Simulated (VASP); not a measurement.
# SnTe (Fm-3m) in VASP: single point with LDA

Aim: the single point of SnTe with LDA.

Everything below comes from runs of VASP 6.6.1. Logs are shortened: lines on timing, memory, paths and dates and some standing lists are left out, and cuts for length are marked.

## Step 1: The cell of the first run

It takes space group Fm-3m (No. 225, cubic). Conventional cell: a = 6.236 Å, b = 6.236 Å, c = 6.236 Å, α = 90.00°, β = 90.00°, γ = 90.00°. Sn (site symmetry m-3m) has 6 Te at 3.12 Å within 4.1 Å. Within 4.1 Å of Te (site symmetry m-3m) lie 6 Sn at 3.12 Å.

## Step 2: Single point, LDA

File INCAR:

```
  ALGO = Normal
  EDIFF = 1E-6
  ENCUT = 500
  GGA_COMPAT = False
  ISIF = 2
  ISMEAR = 0
  LASPH = True
  LCHARG = False
  LREAL = False
  LWAVE = False
  NBANDS = 17
  NELM = 120
  PREC = Accurate
  SIGMA = 0.1
```

File KPOINTS:

```
k-points
0
Gamma
  12 12 12
```

File POSCAR:

```
SnTe
1.0
    0.0000000000      3.1179263808      3.1179263808
    3.1179263808      0.0000000000      3.1179263808
    3.1179263808      3.1179263808      0.0000000000
Sn Te
1 1
Direct
    0.0000000000      0.0000000000      0.0000000000
    0.5000000000      0.5000000000      0.5000000000
```

Potentials or basis: VASP PAW LDA potentials, release 64 (Sn_d, Te).

Started as:

```console
$ cat potpaw_LDA.64/Sn_d/POTCAR potpaw_LDA.64/Te/POTCAR > POTCAR
$ mpirun -np 1 vasp_std > vasp.out
```

OUTCAR:

```text
EDIFF = 1E-6
   ENCUT = 500
   ISIF = 2
   ISMEAR = 0
   LASPH = True
   LREAL = False
   NELM = 120
   PREC = Accurate

 ion  position               nearest neighbor table
   1  0.000  0.000  0.000-   2 3.12   2 3.12   2 3.12   2 3.12   2 3.12   2 3.12
   2  0.500  0.500  0.500-   1 3.12   1 3.12   1 3.12   1 3.12   1 3.12   1 3.12

  LATTYP: Found a face centered cubic cell.
 ALAT       =     6.2358527616

  Lattice vectors:

 A1 = (   0.0000000000,   3.1179263808,   3.1179263808)
 A2 = (   3.1179263808,   0.0000000000,   3.1179263808)
 A3 = (   3.1179263808,   3.1179263808,   0.0000000000)

Analysis of symmetry for initial positions (statically):
=====================================================================
 Subroutine PRICEL returns:
 Original cell was already a primitive cell.

 Routine SETGRP: Setting up the symmetry group for a
 face centered cubic supercell.

 Subroutine GETGRP returns: Found 48 space group operations
 (whereof 48 operations were pure point group operations)
 out of a pool of 48 trial point group operations.

The static configuration has the point symmetry O_h .

Analysis of symmetry for dynamics (positions and initial velocities):
=====================================================================
 Subroutine PRICEL returns:
 Original cell was already a primitive cell.

 Routine SETGRP: Setting up the symmetry group for a
 face centered cubic supercell.

 Subroutine GETGRP returns: Found 48 space group operations
 (whereof 48 operations were pure point group operations)
 out of a pool of 48 trial point group operations.

The dynamic configuration has the point symmetry O_h .

 Subroutine INISYM returns: Found 48 space group operations
 (whereof 48 operations are pure point group operations),
 and found     1 'primitive' translations

----------------------------------------------------------------------------------------

                                     Primitive cell

  volume of cell :      60.6216

  direct lattice vectors                    reciprocal lattice vectors
     0.000000000  3.117926381  3.117926381    -0.160362991  0.160362991  0.160362991
     3.117926381  0.000000000  3.117926381     0.160362991 -0.160362991  0.160362991
     3.117926381  3.117926381  0.000000000     0.160362991  0.160362991 -0.160362991

  length of vectors
[... 72 lines left out ...]
 SYSTEM =  unknown system
   PREC   = accura    normal or accurate (medium, high low for compatibility)
   ISTART =      0    job   : 0-new  1-cont  2-samecut
   ICHARG =      2    charge: 1-file 2-atom 10-const
   ISPIN  =      1    spin polarized calculation?
   LNONCOLLINEAR =      F non collinear calculations
   LSORBIT =      F    spin-orbit coupling
   LASPH  =      T    aspherical Exc in radial PAW
   ENCUT  =  500.0 eV  36.75 Ry    6.06 a.u.   8.04  8.04  8.04*2*pi/ulx,y,z
   NELM   =    120;   NELMIN=  2; NELMDL= -5     # of ELM steps
   EDIFF  = 0.1E-05   stopping-criterion for ELM
   LREAL  =      F    real-space projection
   EDIFFG = 0.1E-04   stopping-criterion for IOM
   NSW    =      0    number of steps for IOM
   IBRION =     -1    ionic relax: 0-MD 1-quasi-New 2-CG
   NFREE  =      0    steps in history (QN), initial steepest desc. (CG)
   ISIF   =      2    stress and relaxation
   ISYM   =      2    0-nonsym 1-usesym 2-fastsym
   POTIM  = 0.5000    time-step for ionic-motion
   TEBEG  =    0.0;   TEEND  =   0.0 temperature during run
   PSTRESS=    0.0 pullay stress
   NELECT =      20.0000    total number of electrons
   NUPDOWN=      -1.0000    fix difference up-down
   EMIN   =  10.00;   EMAX   =-10.00  energy-range for DOS
   EFERMI =   0.00;   METHOD = LEGACY
   ISMEAR =     0;   SIGMA  =   0.10  broadening in eV -4-tet -1-fermi 0-gaus
   EFERMI_NEDOS =   21; number of points for ismear=-14 and -15
   IALGO  =     38    algorithm
   IMIX   =      4    mixing-type and parameters
     AMIX     =   0.40;   BMIX     =  1.00
     AMIX_MAG =   1.60;   BMIX_MAG =  1.00
  volume/ion in A,a.u.               =      30.31       204.55
  Fermi-wavevector in a.u.,A,eV,Ry     =   1.131208  2.137672 17.410431  1.279631
  Thomas-Fermi vector in A             =   2.267906
   LORBIT       =      0    0 simple, 1 ext, 2 COOP (PROOUT), +10 PAW based schemes
   GGA     = CA    functional components
   LHFCALC =     F    Hartree Fock is set to
   AEXX    =    0.0000 exact exchange contribution
   IVDW    =     0    specifies the selected vdW correction
   LEPSILON=     F    determine dielectric tensor
   LRPA    =     F    only Hartree local field effects (RPA)
 non-spin polarized calculation
 Gauss-broadening in eV      SIGMA  =   0.10
  energy-cutoff  :      500.00
  volume of cell :       60.62
 maximum number of plane-waves:      1572
   NGX = 17   NGY = 17   NGZ = 17

 number of electron      20.0000007 magnetization

 Free energy of the ion-electron system (eV)
  ---------------------------------------------------
  ext. energy  EPLUGINS =         0.00000000
  ---------------------------------------------------
  free energy    TOTEN  =        -8.83262739 eV

  energy without entropy =       -8.83252924  energy(sigma->0) =       -8.83257832

 E-fermi :   7.1735     XC(G=0):  -9.8772

 val. band max:        7.0710692486   @ k =   0.5000   0.0000   0.0000
 cond. band min:       7.2818476045   @ k =   0.5000   0.0000   0.0000
 fundamental gap:      0.2107783559
 Fermi energy:         7.1734778703

 k-point     1 :       0.0000    0.0000    0.0000
  band No.  band energies     occupation
      1     -14.6654      2.00000
      2     -14.6654      2.00000
      3     -14.6544      2.00000
      4     -14.6544      2.00000
      5     -14.6544      2.00000
      6      -5.9148      2.00000
[... 457 lines left out ...]
      4     -14.6477      2.00000
      5     -14.6461      2.00000
      6      -4.4414      2.00000
[... 9 lines left out ...]
     16      14.9214      0.00000
     17      17.5605      0.00000

 [... further k-points ...]
[... 5 lines left out ...]
  --------------------------------------------------------------------------------------
  -------------------------------------------------------------------------------------
  Total        0.0144875      0.0144875      0.0144875      0.0000000      0.0000000      0.0000000
  in kB        0.3828929      0.3828929      0.3828929      0.0000000      0.0000000      0.0000000
  external PRESSURE =       0.3828929 kB  Pullay stress =       0.0000000 kB

 VOLUME and BASIS-vectors are now :
 -----------------------------------------------------------------------------
  energy-cutoff  :      500.00
  volume of cell :       60.62
      direct lattice vectors                 reciprocal lattice vectors
     0.000000000  3.117926381  3.117926381    -0.160362991  0.160362991  0.160362991
     3.117926381  0.000000000  3.117926381     0.160362991 -0.160362991  0.160362991
     3.117926381  3.117926381  0.000000000     0.160362991  0.160362991 -0.160362991

 POSITION                                       TOTAL-FORCE (eV/Angst)
 -----------------------------------------------------------------------------------
      0.00000      0.00000      0.00000         0.000000      0.000000      0.000000
      3.11793      3.11793      3.11793        -0.000000     -0.000000     -0.000000
 -----------------------------------------------------------------------------------
    total drift:                                0.000000     -0.000000     -0.000000

  FREE ENERGIE OF THE ION-ELECTRON SYSTEM (eV)
  ---------------------------------------------------
  free  energy   TOTEN  =        -8.8326273937 eV

  energy  without entropy=       -8.8325292404  energy(sigma->0) =       -8.83257832
```

It took 20 s on 1 thread of Intel Xeon (Emerald Rapids), shared host; peak memory 0.2 GiB.

Results:

* Free energy: -8.8326 eV
* Pressure: 0.0 GPa
* Band gap on the k mesh: 0.21 eV

Levels at points of the mesh, in eV from the valence-band top:
| k point | band 8 | band 9 | band 10 | band 11 | band 12 | band 13 |
| --- | --- | --- | --- | --- | --- | --- |
| (0.00, 0.00, 0.00) | -2.14 | -2.14 | -2.14 | 3.42 | 3.42 | 3.42 |
| (0.50, 0.00, 0.00) | -1.78 | -1.78 | 0.00 | 0.21 | 0.36 | 0.36 |
| (0.50, 0.50, 0.00) | -5.72 | -3.81 | -3.81 | 2.12 | 5.08 | 5.08 |

Caveat: semilocal functionals underestimate gaps, and a narrow one can read as zero; spin-orbit coupling is left out, which moves the levels of the heavy elements. A k mesh can miss the band edges.
